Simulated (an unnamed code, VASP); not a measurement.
Two plane-wave programs on ZrTiS3

INCAR

```
SYSTEM = ZrTiS3
  ALGO = Normal
  EDIFF = 1E-6
  ENCUT = 500
  GGA = PE
  GGA_COMPAT = .FALSE.
  ISIF = 2
  ISMEAR = 0
  ISPIN = 2
  LASPH = .TRUE.
  LCHARG = .FALSE.
  LMAXMIX = 4
  LORBIT = 11
  LREAL = .FALSE.
  LWAVE = .FALSE.
  MAGMOM = 0 1 0 0 0
  NBANDS = 33
  NELM = 200
  PREC = Accurate
  SIGMA = 0.1
```

KPOINTS

```
k-points
0
G
  4 4 4
  0 0 0
```

The input POSCAR:

```
ZrTiS3
1.0
    4.2669998700      0.0000000000      0.0000000000
    0.0000000000      4.2669998700      0.0000000000
    0.0000000000      0.0000000000      5.2441861100
Zr Ti S
1 1 3
Direct
    0.5000000000      0.5000000000      0.5708000100
    0.0000000000      0.0000000000      0.0000000000
    0.5000000000      0.0000000000      0.8805999800
    0.0000000000      0.5000000000      0.8805999800
    0.0000000000      0.0000000000      0.3580000100
```

Input for the unnamed code:

```yaml
crystal:
  lattice:
    - [4.26699987, 0.0, 0.0]
    - [0.0, 4.26699987, 0.0]
    - [0.0, 0.0, 5.24418611]
  atoms:
    - { symbol: Zr, position: [0.5, 0.5, 0.57080001] }
    - { symbol: Ti, position: [0.0, 0.0, 0.0], spin: 1.0 }
    - { symbol: S, position: [0.5, 0.0, 0.88059998] }
    - { symbol: S, position: [0.0, 0.5, 0.88059998] }
    - { symbol: S, position: [0.0, 0.0, 0.35800001] }
basis:
  ecutwfc: 420
kpoints:
  mp_grid: { grid: [4, 4, 4] }
hamiltonian:
  xc: pbe
scf:
  occupations: { method: gaussian, width: 0.1 }
  lower_state_search: "off"
output:
  forces: true
  stress: true
  eigenvalues: true
  populations: true
magnetization:
  spin_polarized: true
```

Change from the starting cell: species swapped into the VPbO3 type (P4mm, No. 99).

Alike in both runs: task single point; functional PBE; k mesh 4 × 4 × 4; occupations gaussian, width 0.1 eV; collinear spin.

|  | VASP | unnamed code |
| --- | --- | --- |
| version | VASP 6.6.1 | unnamed code |
| potentials or method | VASP PAW PBE potentials, release 64 (Zr_sv, Ti_sv, S) | scalar-relativistic, plane waves, PAW |
| plane-wave cutoff (eV) | 500 | 420 |
| valence electrons in the cell | 42 | 42 |

```csv
,VASP,unnamed code,unnamed code less VASP
gap on the k mesh at the Fermi level (eV),none,none,-
pressure (GPa),20.5,20.7,+0.26
"traceless stress, the component that is largest in VASP (GPa)",11.25,11.35,+0.098
rms of the force components (eV/Å),3.572,3.598,+0.0256
net moment per atom (μB),0.25,0.25,-0.001
size of the moment on the site where the two differ most (μB),0.70,0.59,-0.111
```

Site moments also hang on the region over which each program counts them. Atom by atom the forces differ by 0.026 eV/Å (rms over components). A gap of «none» marks a metal or a gap that the smearing closes.

The k mesh is coarse, so the values compare programs but aren't converged.

Time and hardware:

- unnamed code: 5.6 s of wall time on 1 thread of an AMD EPYC 9R45 (Zen 5), started by `dft run input.yaml --threads 1 --pin off --max-ram 2560MiB --backend cpu --events-out ev --progress --plain --runs-dir out`.

Each run was timed once on a shared host, so it is rough. A time includes anything else that the run computed. The unnamed code was a development build.
